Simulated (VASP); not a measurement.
Here is a VASP 6.6.1 calculation.

File INCAR:

```
ALGO     = Normal         # electronic algorithm
DIPOL    = 0.5 0.5 0.623
EDIFF    = 1E-6           # SCF threshold, eV
ENCUT    = 400            # plane-wave cutoff, eV
GGA      = PE             # functional
GGA_COMPAT= F            
IDIPOL   = 3            
ISIF     = 2              # what is computed and relaxed
ISMEAR   = 0              # smearing method
IVDW     = 12             # dispersion correction
LASPH    = T              # aspherical terms in the spheres
LCHARG   = F              # write CHGCAR
LDIPOL   = T            
LREAL    = F              # projectors in reciprocal space
LWAVE    = F              # write WAVECAR
NBANDS   = 18             # bands
NELM     = 120            # most SCF steps
NELMDL   = -8           
PREC     = Accurate       # precision mode
SIGMA    = 0.04           # smearing width, eV
```

KPOINTS

```
k-points
0
Gamma
  12 12 1
```

Contents of POSCAR:

```
PtSe2
1.0
    3.6776840004      0.0000000000      0.0000000000
   -1.8388420002      3.1849677715      0.0000000000
    0.0000000000      0.0000000000     23.7200000000
Se Pt
2 1
Direct
    0.0000000000      0.0000000000      0.5668489812
    0.3333333333      0.6666666667      0.6796777216
    0.6666666667      0.3333333333      0.6231155553
```

Potentials or basis: VASP PAW PBE potentials, release 64 (Se, Pt).

Command:

```bash
$ cat potpaw_PBE.64/Se/POTCAR potpaw_PBE.64/Pt/POTCAR > POTCAR
$ mpirun -np 1 vasp_std > vasp.out
```

Problem. What does it give for the largest force?

Solution. 0.065 eV/Å.

Problem. Predict the band gap on the k mesh.

Solution. 1.34 eV (least direct gap 1.66 eV).

Problem. Estimate the dispersion energy per atom.

Solution. -0.303 eV.

Forces in eV/Å, atoms in the order of the input:
```
Se   0.000  0.000 -0.065
Se   0.000  0.000  0.007
Pt   0.000  0.000  0.058
```

Caveat: spin-orbit coupling is left out, which moves the levels of the heavy elements.

Cost: the PBE+D3(BJ) single point behind this (3 atoms in its input) needed 85 s of wall time on one MPI rank of Intel Xeon 8481C. The host was shared with other jobs.
